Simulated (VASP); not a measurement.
# La2O3 (P-3m1) in VASP: relaxation of cell and atoms with PBE

Aim: the relaxation of cell and atoms of La2O3 with PBE.

All numbers are computed with VASP 6.6.1; they aren't measurements. Logs are shortened: lines on timing, memory, paths and dates and some standing lists are left out, and cuts for length are marked.

**1. The cell of the first run**

The structure is trigonal, space group P-3m1 (No. 164). The conventional cell has a = 3.931 Å, b = 3.931 Å, c = 6.112 Å, α = 90.00°, β = 90.00°, γ = 120.00°. Within 3.1 Å of La (site symmetry 3m) lie 7 O at 2.36 to 2.72 Å. Within 3.2 Å of O (site symmetry 3m) lie 4 La at 2.36 to 2.44 Å and 6 O at 2.89 to 3.14 Å. O (site symmetry -3m) has 6 La at 2.72 Å and 6 O at 3.14 Å within 3.6 Å.

**2. Relaxation of cell and atoms, PBE**

Contents of INCAR:

```
SYSTEM = La2O3
PREC = Accurate
ENCUT = 600
EDIFF = 1E-6
ISMEAR = -1
SIGMA = 0.02
LREAL = .FALSE.
LASPH = .TRUE.
NELM = 60
ALGO = Normal
ISIF = 3
LWAVE = .FALSE.
LCHARG = .FALSE.
GGA = PE
IBRION = 2
NSW = 80
EDIFFG = -0.005
```

Contents of KPOINTS:

```
regular mesh
0
G
  12 12 4
  0 0 0
```

Contents of POSCAR:

```
La2O3
1.0
    3.9307778800      0.0000000000      0.0000000000
   -1.9653889400      3.4041535000      0.0000000000
    0.0000000000      0.0000000000      6.1119535200
La O
2 3
Direct
    0.6666666700      0.3333333300      0.7537643200
    0.3333333300      0.6666666700      0.2462356800
    0.6666666700      0.3333333300      0.3541093500
    0.3333333300      0.6666666700      0.6458906500
    0.0000000000      0.0000000000      0.0000000000
```

Potentials or basis: VASP PAW PBE potentials, release 64 (La, O).

Command:

```bash
> cat potpaw_PBE.64/La/POTCAR potpaw_PBE.64/O/POTCAR > POTCAR
> mpirun -np 1 vasp_std > vasp.out
```

OUTCAR:

```text
SYSTEM = La2O3
   PREC = Accurate
   ENCUT = 600
   EDIFF = 1E-6
   ISMEAR = -1
   LREAL = .FALSE.
   LASPH = .TRUE.
   NELM = 60
   ISIF = 3
   GGA = PE
   IBRION = 2
   NSW = 80
   EDIFFG = -0.005

 ion  position               nearest neighbor table
   1  0.667  0.333  0.754-   4 2.36   4 2.36   4 2.36   3 2.44   5 2.72   5 2.72   5 2.72
   2  0.333  0.667  0.246-   3 2.36   3 2.36   3 2.36   4 2.44   5 2.72   5 2.72   5 2.72
   3  0.667  0.333  0.354-   2 2.36   2 2.36   2 2.36   1 2.44
   4  0.333  0.667  0.646-   1 2.36   1 2.36   1 2.36   2 2.44
   5  0.000  0.000  0.000-   1 2.72   2 2.72   2 2.72   1 2.72   1 2.72   2 2.72

  LATTYP: Found a hexagonal cell.
 ALAT       =     3.9307778800
 C/A-ratio  =     1.5548966913

  Lattice vectors:

 A1 = (   3.9307778800,   0.0000000000,   0.0000000000)
 A2 = (  -1.9653889400,   3.4041535000,   0.0000000000)
 A3 = (   0.0000000000,   0.0000000000,   6.1119535200)

Analysis of symmetry for initial positions (statically):
=====================================================================
 Subroutine PRICEL returns:
 Original cell was already a primitive cell.

 Routine SETGRP: Setting up the symmetry group for a
 hexagonal supercell.

 Subroutine GETGRP returns: Found 12 space group operations
 (whereof 12 operations were pure point group operations)
 out of a pool of 24 trial point group operations.

The static configuration has the point symmetry D_3d.

Analysis of symmetry for dynamics (positions and initial velocities):
=====================================================================
 Subroutine PRICEL returns:
 Original cell was already a primitive cell.

 Routine SETGRP: Setting up the symmetry group for a
 hexagonal supercell.

 Subroutine GETGRP returns: Found 12 space group operations
 (whereof 12 operations were pure point group operations)
 out of a pool of 24 trial point group operations.

The dynamic configuration has the point symmetry D_3d.

 Subroutine INISYM returns: Found 12 space group operations
 (whereof 12 operations are pure point group operations),
 and found     1 'primitive' translations

----------------------------------------------------------------------------------------

                                     Primitive cell

  volume of cell :      81.7839

  direct lattice vectors                    reciprocal lattice vectors
     3.930777880  0.000000000  0.000000000     0.254402571  0.146879393  0.000000000
    -1.965388940  3.404153500  0.000000000     0.000000000  0.293758786  0.000000000
     0.000000000  0.000000000  6.111953520     0.000000000  0.000000000  0.163613810

  length of vectors
     3.930777880  3.930777879  6.111953520     0.293758786  0.293758786  0.163613810

  position of ions in fractional coordinates (direct lattice)
     0.666666670  0.333333330  0.753764320
     0.333333330  0.666666670  0.246235680
     0.666666670  0.333333330  0.354109350
     0.333333330  0.666666670  0.645890650
     0.000000000  0.000000000  0.000000000

  ion indices of the primitive-cell ions
   primitive index   ion index
                 1           1
                 2           2
                 3           3
                 4           4
                 5           5

----------------------------------------------------------------------------------------

 KPOINTS: regular mesh

Automatic generation of k-mesh.
 Grid dimensions read from file:
 generate k-points for:   12   12    4

 Generating k-lattice:

  Cartesian coordinates                     Fractional coordinates (reciprocal lattice)
     0.021200214  0.012239949  0.000000000     0.083333333  0.000000000  0.000000000
     0.000000000  0.024479899  0.000000000     0.000000000  0.083333333  0.000000000
     0.000000000  0.000000000  0.040903452     0.000000000  0.000000000  0.250000000

  Length of vectors
     0.024479899  0.024479899  0.040903452

  Shift w.r.t. Gamma in fractional coordinates (k-lattice)
     0.000000000  0.000000000  0.000000000

 Subroutine IBZKPT returns following result:
 ===========================================

 Found     69 irreducible k-points:

 Following reciprocal coordinates:
            Coordinates               Weight
  0.000000  0.000000  0.000000      1.000000
  0.083333  0.000000  0.000000      6.000000
  0.166667 -0.000000  0.000000      6.000000
  0.250000  0.000000  0.000000      6.000000
  0.333333  0.000000  0.000000      6.000000
  0.416667  0.000000  0.000000      6.000000
[... 16 lines left out ...]
  0.166667 -0.000000  0.250000      6.000000
  0.000000  0.166667  0.250000      6.000000
 [... further k-points ...]
   k-points           NKPTS =     69   k-points in BZ     NKDIM =     69   number of bands    NBANDS=     24
   number of dos      NEDOS =    301   number of ions     NIONS =      5
   total plane-waves  NPLWV =  51200
   dimension x,y,z NGX =    32 NGY =   32 NGZ =   50
   dimension x,y,z NGXF=    64 NGYF=   64 NGZF=  100
   ions per type =               2   3
   NGX,Y,Z   is equivalent  to a cutoff of  13.53, 13.53, 13.60 a.u.
   NGXF,Y,Z  is equivalent  to a cutoff of  27.07, 27.07, 27.20 a.u.
 SYSTEM =  La2O3
   PREC   = accura    normal or accurate (medium, high low for compatibility)
   ISTART =      0    job   : 0-new  1-cont  2-samecut
   ICHARG =      2    charge: 1-file 2-atom 10-const
   ISPIN  =      1    spin polarized calculation?
   LNONCOLLINEAR =      F non collinear calculations
   LSORBIT =      F    spin-orbit coupling
   LASPH  =      T    aspherical Exc in radial PAW
   ENCUT  =  600.0 eV  44.10 Ry    6.64 a.u.   7.85  7.85 12.21*2*pi/ulx,y,z
   NELM   =     60;   NELMIN=  2; NELMDL= -5     # of ELM steps
   EDIFF  = 0.1E-05   stopping-criterion for ELM
   LREAL  =      F    real-space projection
   EDIFFG = -.5E-02   stopping-criterion for IOM
   NSW    =     80    number of steps for IOM
   IBRION =      2    ionic relax: 0-MD 1-quasi-New 2-CG
   NFREE  =      1    steps in history (QN), initial steepest desc. (CG)
   ISIF   =      3    stress and relaxation
   ISYM   =      2    0-nonsym 1-usesym 2-fastsym
   POTIM  = 0.5000    time-step for ionic-motion
   TEBEG  =    0.0;   TEEND  =   0.0 temperature during run
   PSTRESS=    0.0 pullay stress
   NELECT =      40.0000    total number of electrons
   NUPDOWN=      -1.0000    fix difference up-down
   EMIN   =  10.00;   EMAX   =-10.00  energy-range for DOS
   EFERMI =   0.00;   METHOD = LEGACY
   ISMEAR =    -1;   SIGMA  =   0.02  broadening in eV -4-tet -1-fermi 0-gaus
   EFERMI_NEDOS =   21; number of points for ismear=-14 and -15
   IALGO  =     38    algorithm
   IMIX   =      4    mixing-type and parameters
     AMIX     =   0.40;   BMIX     =  1.00
     AMIX_MAG =   1.60;   BMIX_MAG =  1.00
  volume/ion in A,a.u.               =      16.36       110.38
  Fermi-wavevector in a.u.,A,eV,Ry     =   1.289849  2.437462 22.636161  1.663711
  Thomas-Fermi vector in A             =   2.421717
   LORBIT       =      0    0 simple, 1 ext, 2 COOP (PROOUT), +10 PAW based schemes
   GGA     = PE    functional components
   LHFCALC =     F    Hartree Fock is set to
   AEXX    =    0.0000 exact exchange contribution
   IVDW    =     0    specifies the selected vdW correction
   LEPSILON=     F    determine dielectric tensor
   LRPA    =     F    only Hartree local field effects (RPA)
 conjugate gradient relaxation of ions
 non-spin polarized calculation
  energy-cutoff  :      600.00
  volume of cell :       81.78
 maximum number of plane-waves:      2748
   NGX = 15   NGY = 15   NGZ = 25

--------------------------------------- Ionic step        1  -------------------------------------------

 number of electron      40.0000000 magnetization

 Free energy of the ion-electron system (eV)
  ---------------------------------------------------
  ext. energy  EPLUGINS =         0.00000000
  ---------------------------------------------------
  free energy    TOTEN  =       -41.82527847 eV

  energy without entropy =      -41.82527847  energy(sigma->0) =      -41.82527847

------------------------ aborting loop because EDIFF is reached ----------------------------------------

  FORCE on cell =-STRESS in cart. coord.  units (eV):
  Direction    XX          YY          ZZ          XY          YZ          ZX
  --------------------------------------------------------------------------------------
  -------------------------------------------------------------------------------------
  Total        0.6890976      0.6890976      0.8585665     -0.0000000      0.0000000      0.0000000
  in kB       13.4996861     13.4996861     16.8196447     -0.0000000      0.0000000      0.0000000
  external PRESSURE =      14.6063390 kB  Pullay stress =       0.0000000 kB
[... 98 lines left out ...]
  FREE ENERGIE OF THE ION-ELECTRON SYSTEM (eV)
  ---------------------------------------------------
  free  energy   TOTEN  =       -41.8296048901 eV

  energy  without entropy=      -41.8296048901  energy(sigma->0) =      -41.82960489

[... ionic steps 4 to 9 ...]

--------------------------------------- Ionic step       10  -------------------------------------------

 number of electron      40.0000000 magnetization

------------------------ aborting loop because EDIFF is reached ----------------------------------------

  FORCE on cell =-STRESS in cart. coord.  units (eV):
  Direction    XX          YY          ZZ          XY          YZ          ZX
  --------------------------------------------------------------------------------------
  -------------------------------------------------------------------------------------
  Total       -0.0250300     -0.0250300     -0.0243466      0.0000000     -0.0000000      0.0000000
  in kB       -0.4833878     -0.4833878     -0.4701910      0.0000000     -0.0000000      0.0000000
  external PRESSURE =      -0.4789889 kB  Pullay stress =       0.0000000 kB
[... 63 lines left out ...]
  energy  without entropy=      -41.8309551789  energy(sigma->0) =      -41.83095518

--------------------------------------- Ionic step       12  -------------------------------------------

 number of electron      40.0000000 magnetization

 Free energy of the ion-electron system (eV)
  ---------------------------------------------------
  ext. energy  EPLUGINS =         0.00000000
  ---------------------------------------------------
  free energy    TOTEN  =       -41.83097040 eV

  energy without entropy =      -41.83097040  energy(sigma->0) =      -41.83097040

 E-fermi :   6.2473     XC(G=0): -10.4016

 val. band max:        5.8316634759   @ k =   0.5000   0.0000   0.5000
 cond. band min:       9.6876033584   @ k =   0.5000   0.0000   0.0000
 fundamental gap:      3.8559398825
 Fermi energy:         6.2472851783

 k-point     1 :       0.0000    0.0000    0.0000
  band No.  band energies     occupation
      1     -24.0163      2.00000
      2     -23.7938      2.00000
      3     -11.0552      2.00000
      4      -9.8260      2.00000
      5      -9.3654      2.00000
      6      -7.4789      2.00000
[... 637 lines left out ...]
     23      10.6895      0.00000
     24      10.9411      0.00000

 [... further k-points ...]

------------------------ aborting loop because EDIFF is reached ----------------------------------------

  FORCE on cell =-STRESS in cart. coord.  units (eV):
  Direction    XX          YY          ZZ          XY          YZ          ZX
  --------------------------------------------------------------------------------------
  -------------------------------------------------------------------------------------
  Total       -0.0002432     -0.0002432     -0.0016055     -0.0000000      0.0000000      0.0000000
  in kB       -0.0046975     -0.0046975     -0.0310164     -0.0000000      0.0000000      0.0000000
  external PRESSURE =      -0.0134705 kB  Pullay stress =       0.0000000 kB
[... 20 lines left out ...]
  FREE ENERGIE OF THE ION-ELECTRON SYSTEM (eV)
  ---------------------------------------------------
  free  energy   TOTEN  =       -41.8309703985 eV

  energy  without entropy=      -41.8309703985  energy(sigma->0) =      -41.83097040

 reached required accuracy - stopping structural energy minimisation
```

Run time: 37 min. Hardware: 1 thread of Intel Xeon 8259CL, shared host; peak memory 0.35 GiB.

Results:

- Free energy: -41.8310 eV
- Relaxed volume: 16.59 Å³/atom
- Relaxed cell: a = 3.937 Å, b = 3.937 Å, c = 6.179 Å, α = 90.00°, β = 90.00°, γ = 120.00°
- Space group after relaxing (to 0.1 Å): P-3m1 (No. 164)
- Energy gained by relaxing: 1.1 meV/atom
- Ionic steps: 12
- Pressure after relaxing: 0.0 GPa
- Band gap on the k mesh: 3.86 eV (least direct gap 3.98 eV)

Step by step:
```tsv
step	energy change (eV)	largest force (eV/Å)	pressure (GPa)	volume (Å³)
1	0.0000	0.0122	1.46	81.78
2	-0.0011	0.1555	-1.29	83.56
3	-0.0043	0.0847	-0.04	82.73
4	-0.0052	0.0154	-0.03	82.83
5	-0.0054	0.0255	-0.03	82.88
6	-0.0054	0.0298	-0.01	82.90
7	-0.0056	0.0232	0.00	82.90
8	-0.0056	0.0166	0.02	82.90
9	-0.0057	0.0083	-0.01	82.93
10	-0.0057	0.0068	-0.05	82.96
11	-0.0057	0.0124	0.06	82.90
12	-0.0057	0.0013	0.00	82.93
```

Final structure:
```cif
data_structure
_symmetry_space_group_name_H-M 'P 1'
_symmetry_Int_Tables_number 1
_cell_length_a 3.9367
_cell_length_b 3.9367
_cell_length_c 6.1793
_cell_angle_alpha 90.000
_cell_angle_beta 90.000
_cell_angle_gamma 120.000
_cell_volume 82.93
loop_
_atom_site_label
_atom_site_type_symbol
_atom_site_fract_x
_atom_site_fract_y
_atom_site_fract_z
_atom_site_occupancy
La1 La 0.66667 0.33333 0.75271 1
La2 La 0.33333 0.66667 0.24729 1
O1 O 0.66667 0.33333 0.35460 1
O2 O 0.33333 0.66667 0.64540 1
O3 O 0.00000 0.00000 0.00000 1
```

Levels at points of the mesh, in eV from the valence-band top:
```tsv
k point	band 18	band 19	band 20	band 21	band 22	band 23
(0.00, 0.00, 0.00)	-0.35	-0.35	-0.09	4.27	4.63	4.63
(0.50, 0.00, 0.00)	-0.64	-0.40	-0.28	3.86	4.69	5.12
(0.00, 0.00, 0.50)	-0.75	-0.26	-0.26	4.66	4.74	4.74
(0.50, 0.00, 0.50)	-0.68	-0.35	0.00	4.37	4.60	5.02
```

Caveat: spin-orbit coupling is left out, which moves the levels of the heavy elements.
